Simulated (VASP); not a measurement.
# Sn2H3Br (I-4m2) in VASP: single point with PBE

Aim: the single point of Sn2H3Br with PBE.

All numbers are computed with VASP 6.6.1; they aren't measurements. Logs are shortened: lines on timing, memory, paths and dates and some standing lists are left out, and cuts for length are marked.

### Step 1. The cell of the first run

It takes space group I-4m2 (No. 119, tetragonal). The conventional cell has a = 3.822 Å, b = 3.822 Å, c = 14.091 Å, α = 90.00°, β = 90.00°, γ = 90.00°. Sn (site symmetry 2mm) has 4 H at 1.99 to 2.47 Å within 2.6 Å. Within 3.3 Å of H (site symmetry -4m2) lie 4 Sn at 2.47 Å and 8 H at 2.89 Å. Within 2.6 Å of H (site symmetry 2mm) lie 2 Sn at 1.99 Å and 1 H at 2.05 Å. Within 4.1 Å of Br (site symmetry -4m2) lie 8 H at 3.14 to 4.01 Å and 8 Sn at 3.33 Å and 4 Br at 3.82 Å.

The cell was generated, and may not be a known phase.

### Step 2. Single point, PBE

File INCAR:

```
SYSTEM = Sn2H3Br
PREC = Accurate
ENCUT = 500
EDIFF = 1E-6
ISMEAR = 0
SIGMA = 0.15
LREAL = .False.
LASPH = .True.
NELM = 120
ALGO = Normal
ISIF = 2
LWAVE = .False.
LCHARG = .False.
GGA = PE
NBANDS = 28
GGA_COMPAT = .False.
```

File KPOINTS:

```
regular mesh
0
Gamma
  4 4 4
  0 0 0
```

File POSCAR:

```
Sn2H3Br
1.0
   -1.9111068352      1.9111068352      7.0454644831
    1.9111068352     -1.9111068352      7.0454644831
    1.9111068352      1.9111068352     -7.0454644831
Sn H Br
2 3 1
Direct
    0.3616082881      0.3616082881      0.0000000000
    0.6383917119      0.6383917119      0.0000000000
    0.2500000000      0.7500000000      0.5000000000
    0.6770959069      0.1770959069      0.5000000000
    0.8229040931      0.3229040931      0.5000000000
    0.0000000000      0.0000000000      0.0000000000
```

Potentials or basis: VASP PAW PBE potentials, release 64 (Sn_d, H, Br).

Command:

```sh
> cat potpaw_PBE.64/Sn_d/POTCAR potpaw_PBE.64/H/POTCAR potpaw_PBE.64/Br/POTCAR > POTCAR
> mpirun -np 1 vasp_std > vasp.out
```

OUTCAR:

```text
SYSTEM = Sn2H3Br
   PREC = Accurate
   ENCUT = 500
   EDIFF = 1E-6
   ISMEAR = 0
   LREAL = .False.
   LASPH = .True.
   NELM = 120
   ISIF = 2
   GGA = PE

 ion  position               nearest neighbor table
   1  0.362  0.362  0.000-   5 1.99   5 1.99
   2  0.638  0.638  0.000-   4 1.99   4 1.99
   3  0.250  0.750  0.500-
   4  0.677  0.177  0.500-   2 1.99   2 1.99
   5  0.823  0.323  0.500-   1 1.99   1 1.99
   6  0.000  0.000  0.000-

  LATTYP: Found a body centered tetragonal cell.
 ALAT       =     3.8222136704
 C/A-ratio  =     3.6865885011

  Lattice vectors:

 A1 = (  -1.9111068352,   1.9111068352,   7.0454644831)
 A2 = (   1.9111068352,  -1.9111068352,   7.0454644831)
 A3 = (   1.9111068352,   1.9111068352,  -7.0454644831)

Analysis of symmetry for initial positions (statically):
=====================================================================
 Subroutine PRICEL returns:
 Original cell was already a primitive cell.

 Routine SETGRP: Setting up the symmetry group for a
 body centered tetragonal supercell.

 Subroutine GETGRP returns: Found  8 space group operations
 (whereof  8 operations were pure point group operations)
 out of a pool of 16 trial point group operations.

The static configuration has the point symmetry D_2d.

Analysis of symmetry for dynamics (positions and initial velocities):
=====================================================================
 Subroutine PRICEL returns:
 Original cell was already a primitive cell.

 Routine SETGRP: Setting up the symmetry group for a
 body centered tetragonal supercell.

 Subroutine GETGRP returns: Found  8 space group operations
 (whereof  8 operations were pure point group operations)
 out of a pool of 16 trial point group operations.

The dynamic configuration has the point symmetry D_2d.

 Subroutine INISYM returns: Found  8 space group operations
 (whereof  8 operations are pure point group operations),
 and found     1 'primitive' translations

----------------------------------------------------------------------------------------

                                     Primitive cell

  volume of cell :     102.9294

  direct lattice vectors                    reciprocal lattice vectors
    -1.911106835  1.911106835  7.045464483     0.000000000  0.261628492  0.070967642
     1.911106835 -1.911106835  7.045464483     0.261628492  0.000000000  0.070967642
     1.911106835  1.911106835 -7.045464483     0.261628492  0.261628492  0.000000000

  length of vectors
     7.546073711  7.546073711  7.546073711     0.271082781  0.271082781  0.369998562

  position of ions in fractional coordinates (direct lattice)
     0.361608288  0.361608288  0.000000000
     0.638391712  0.638391712  0.000000000
     0.250000000  0.750000000  0.500000000
     0.677095907  0.177095907  0.500000000
     0.822904093  0.322904093  0.500000000
     0.000000000  0.000000000  0.000000000

  ion indices of the primitive-cell ions
   primitive index   ion index
                 1           1
                 2           2
                 3           3
                 4           4
                 5           5
                 6           6

----------------------------------------------------------------------------------------

 KPOINTS: regular mesh

Automatic generation of k-mesh.
 Grid dimensions read from file:
 generate k-points for:    4    4    4

 Generating k-lattice:

  Cartesian coordinates                     Fractional coordinates (reciprocal lattice)
     0.000000000  0.065407123  0.017741910     0.250000000  0.000000000 -0.000000000
     0.065407123  0.000000000  0.017741910     0.000000000  0.250000000 -0.000000000
     0.065407123  0.065407123  0.000000000     0.000000000  0.000000000  0.250000000

  Length of vectors
     0.067770695  0.067770695  0.092499641

  Shift w.r.t. Gamma in fractional coordinates (k-lattice)
     0.000000000  0.000000000  0.000000000

 Subroutine IBZKPT returns following result:
 ===========================================

 Found     13 irreducible k-points:

 Following reciprocal coordinates:
            Coordinates               Weight
  0.000000  0.000000  0.000000      1.000000
  0.250000  0.000000 -0.000000      8.000000
  0.500000  0.000000 -0.000000      4.000000
  0.250000  0.250000 -0.000000      8.000000
  0.500000  0.250000 -0.000000     16.000000
 -0.250000  0.250000  0.000000      4.000000
  0.500000  0.500000 -0.000000      2.000000
  0.250000  0.250000  0.250000      2.000000
 -0.250000  0.250000  0.250000      4.000000
  0.500000  0.500000  0.250000      4.000000
 -0.250000  0.500000  0.250000      8.000000
 -0.250000 -0.250000  0.250000      2.000000
  0.500000  0.500000  0.500000      1.000000
   k-points           NKPTS =     13   k-points in BZ     NKDIM =     13   number of bands    NBANDS=     28
   number of dos      NEDOS =    301   number of ions     NIONS =      6
   total plane-waves  NPLWV = 175616
   dimension x,y,z NGX =    56 NGY =   56 NGZ =   56
   dimension x,y,z NGXF=   112 NGYF=  112 NGZF=  112
   ions per type =               2   3   1
   NGX,Y,Z   is equivalent  to a cutoff of  12.34, 12.34, 12.34 a.u.
   NGXF,Y,Z  is equivalent  to a cutoff of  24.67, 24.67, 24.67 a.u.
 SYSTEM =  Sn2H3Br
   PREC   = accura    normal or accurate (medium, high low for compatibility)
   ISTART =      0    job   : 0-new  1-cont  2-samecut
   ICHARG =      2    charge: 1-file 2-atom 10-const
   ISPIN  =      1    spin polarized calculation?
   LNONCOLLINEAR =      F non collinear calculations
   LSORBIT =      F    spin-orbit coupling
   LASPH  =      T    aspherical Exc in radial PAW
   ENCUT  =  500.0 eV  36.75 Ry    6.06 a.u.  13.76 13.76 13.76*2*pi/ulx,y,z
   NELM   =    120;   NELMIN=  2; NELMDL= -5     # of ELM steps
   EDIFF  = 0.1E-05   stopping-criterion for ELM
   LREAL  =      F    real-space projection
   EDIFFG = 0.1E-04   stopping-criterion for IOM
   NSW    =      0    number of steps for IOM
   IBRION =     -1    ionic relax: 0-MD 1-quasi-New 2-CG
   NFREE  =      0    steps in history (QN), initial steepest desc. (CG)
   ISIF   =      2    stress and relaxation
   ISYM   =      2    0-nonsym 1-usesym 2-fastsym
   POTIM  = 0.5000    time-step for ionic-motion
   TEBEG  =    0.0;   TEEND  =   0.0 temperature during run
   PSTRESS=    0.0 pullay stress
   NELECT =      38.0000    total number of electrons
   NUPDOWN=      -1.0000    fix difference up-down
   EMIN   =  10.00;   EMAX   =-10.00  energy-range for DOS
   EFERMI =   0.00;   METHOD = LEGACY
   ISMEAR =     0;   SIGMA  =   0.15  broadening in eV -4-tet -1-fermi 0-gaus
   EFERMI_NEDOS =   21; number of points for ismear=-14 and -15
   IALGO  =     38    algorithm
   IMIX   =      4    mixing-type and parameters
     AMIX     =   0.40;   BMIX     =  1.00
     AMIX_MAG =   1.60;   BMIX_MAG =  1.00
  volume/ion in A,a.u.               =      17.15       115.77
  Fermi-wavevector in a.u.,A,eV,Ry     =   1.174418  2.219329 18.765952  1.379259
  Thomas-Fermi vector in A             =   2.310816
   LORBIT       =      0    0 simple, 1 ext, 2 COOP (PROOUT), +10 PAW based schemes
   GGA     = PE    functional components
   LHFCALC =     F    Hartree Fock is set to
   AEXX    =    0.0000 exact exchange contribution
   IVDW    =     0    specifies the selected vdW correction
   LEPSILON=     F    determine dielectric tensor
   LRPA    =     F    only Hartree local field effects (RPA)
 non-spin polarized calculation
 Gauss-broadening in eV      SIGMA  =   0.15
  energy-cutoff  :      500.00
  volume of cell :      102.93
 maximum number of plane-waves:      2621
   NGX = 27   NGY = 27   NGZ = 27

 number of electron      38.0000006 magnetization

 Free energy of the ion-electron system (eV)
  ---------------------------------------------------
  ext. energy  EPLUGINS =         0.00000000
  ---------------------------------------------------
  free energy    TOTEN  =       -17.97712064 eV

  energy without entropy =      -17.94216241  energy(sigma->0) =      -17.95964152

 E-fermi :   5.1215     XC(G=0):  -9.3627

 val. band max:        5.0976345642   @ k =   0.5000   0.5000  -0.0000
 cond. band min:       5.2019818095   @ k =   0.5000   0.2500  -0.0000
 fundamental gap:      0.1043472452
 Fermi energy:         5.1214745209

 k-point     1 :       0.0000    0.0000    0.0000
  band No.  band energies     occupation
      1     -16.9790      2.00000
      2     -16.9689      2.00000
      3     -16.9436      2.00000
      4     -16.9436      2.00000
      5     -16.9105      2.00000
      6     -16.9019      2.00000
[... 20 lines left out ...]
     27      11.3063      0.00000
     28      12.4659      0.00000

 k-point     2 :       0.2500    0.0000   -0.0000
  band No.  band energies     occupation
      1     -16.9738      2.00000
      2     -16.9550      2.00000
      3     -16.9520      2.00000
      4     -16.9431      2.00000
      5     -16.9031      2.00000
      6     -16.8762      2.00000
[... 20 lines left out ...]
     27      12.5587      0.00000
     28      12.8510      0.00000

 k-point     3 :       0.5000    0.0000   -0.0000
  band No.  band energies     occupation
      1     -16.9722      2.00000
      2     -16.9604      2.00000
      3     -16.9425      2.00000
      4     -16.9400      2.00000
      5     -16.8974      2.00000
      6     -16.8795      2.00000
[... 20 lines left out ...]
     27      12.5508      0.00000
     28      12.8317      0.00000

 k-point     4 :       0.2500    0.2500   -0.0000
  band No.  band energies     occupation
      1     -16.9612      2.00000
      2     -16.9563      2.00000
      3     -16.9502      2.00000
      4     -16.9457      2.00000
      5     -16.8784      2.00000
      6     -16.8709      2.00000
[... 237 lines left out ...]
     27      12.8093      0.00000
     28      13.4760      0.00000

 k-point    12 :      -0.2500   -0.2500    0.2500
  band No.  band energies     occupation
      1     -16.9786      2.00000
      2     -16.9699      2.00000
      3     -16.9439      2.00000
      4     -16.9439      2.00000
      5     -16.9092      2.00000
      6     -16.9025      2.00000
[... 20 lines left out ...]
     27      11.7598      0.00000
     28      12.9183      0.00000

 k-point    13 :       0.5000    0.5000    0.5000
  band No.  band energies     occupation
      1     -16.9780      2.00000
      2     -16.9711      2.00000
      3     -16.9442      2.00000
      4     -16.9442      2.00000
      5     -16.9076      2.00000
      6     -16.9034      2.00000
[... 20 lines left out ...]
     27      11.9989      0.00000
     28      14.8439      0.00000

------------------------ aborting loop because EDIFF is reached ----------------------------------------

  FORCE on cell =-STRESS in cart. coord.  units (eV):
  Direction    XX          YY          ZZ          XY          YZ          ZX
  --------------------------------------------------------------------------------------
  -------------------------------------------------------------------------------------
  Total       -0.0129166     -0.0129166     -0.0622510      0.0000000      0.0000000      0.0000000
  in kB       -0.2010571     -0.2010571     -0.9689863      0.0000000      0.0000000      0.0000000
  external PRESSURE =      -0.4570335 kB  Pullay stress =       0.0000000 kB

 VOLUME and BASIS-vectors are now :
 -----------------------------------------------------------------------------
  energy-cutoff  :      500.00
  volume of cell :      102.93
      direct lattice vectors                 reciprocal lattice vectors
    -1.911106835  1.911106835  7.045464483     0.000000000  0.261628492  0.070967642
     1.911106835 -1.911106835  7.045464483     0.261628492  0.000000000  0.070967642
     1.911106835  1.911106835 -7.045464483     0.261628492  0.261628492  0.000000000

 POSITION                                       TOTAL-FORCE (eV/Angst)
 -----------------------------------------------------------------------------------
      0.00000      0.00000      5.09540        -0.000000     -0.000000     -0.034608
      0.00000      0.00000      8.99553         0.000000      0.000000      0.034608
      1.91111      0.00000      3.52273         0.000000      0.000000     -0.000000
      0.00000      1.91111      2.49545        -0.000000     -0.000000      0.021035
      0.00000      1.91111      4.55002         0.000000      0.000000     -0.021035
      0.00000      0.00000      0.00000         0.000000      0.000000     -0.000000
 -----------------------------------------------------------------------------------
    total drift:                                0.000000     -0.000000      0.000000

  FREE ENERGIE OF THE ION-ELECTRON SYSTEM (eV)
  ---------------------------------------------------
  free  energy   TOTEN  =       -17.9771206382 eV

  energy  without entropy=      -17.9421624111  energy(sigma->0) =      -17.95964152
```

Wall time 1.7 min (1 thread of Intel Xeon 8481C, shared host); peak memory 0.43 GiB.

Results:

```
Free energy            : -17.9771 eV
Pressure               : 0.0 GPa
Largest force          : 0.035 eV/Å
Band gap on the k mesh : zero (bands 19 and 20 overlap by 1.54 eV)
```

Forces on the atoms (eV/Å):
```
Sn   0.000  0.000 -0.035
Sn   0.000  0.000  0.035
H    0.000  0.000  0.000
H    0.000  0.000  0.021
H    0.000  0.000 -0.021
Br   0.000  0.000  0.000
```

Stress tensor (GPa, compression positive):
```
-0.02  0.00  0.00
 0.00 -0.02  0.00
 0.00  0.00 -0.10
```

Caveat: the k points lie up to 0.43 Å⁻¹ apart, too coarse for converged energies and pressures of a metal; spin-orbit coupling is left out, which moves the levels of the heavy elements.

The gap in the log of VASP goes by the Fermi energy; the results here count the filled bands.